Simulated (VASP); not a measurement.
ZnGe2N2, 5 atoms in the cell. It takes space group P-3m1 (No. 164, trigonal). Conventional cell: a = 3.174 Å, b = 3.174 Å, c = 8.025 Å, α = 90.00°, β = 90.00°, γ = 120.00°. Zn (site symmetry -3m) has 2 N at 1.92 Å within 2.5 Å. Within 2.7 Å of Ge (site symmetry 3m) lie 3 N at 2.04 Å. N (site symmetry 3m) has 1 Zn at 1.92 Å and 3 Ge at 2.04 Å within 2.5 Å. 

- Program: VASP 6.6.1
- Task: single point
- Functional: PBE
- Potentials or basis: VASP PAW PBE potentials, release 64 (Zn, Ge_d, N)
- Cutoff: 600 eV
- k mesh: 4 × 4 × 2
- Occupations: gaussian, width 0.15 eV
- Spin: no spin polarisation
- Dipole correction: no
- Further INCAR settings: ALGO = Normal; EDIFF = 1e-06; NBANDS = 33

Potentials or basis: VASP PAW PBE potentials, release 64 (Zn, Ge_d, N).

Run with:

```sh
$ cat potpaw_PBE.64/Zn/POTCAR potpaw_PBE.64/Ge_d/POTCAR potpaw_PBE.64/N/POTCAR > POTCAR
$ mpirun -np 1 vasp_std > vasp.out
```

Hardware: 1 thread of Intel Xeon 8481C, on a shared host.

Task: Estimate the wall time of this run.

Result: Wall time 34 s on 1 thread of Intel Xeon 8481C, with other jobs on the host, peak memory 0.21 GiB. Counts: scf iterations 15, k points 8.
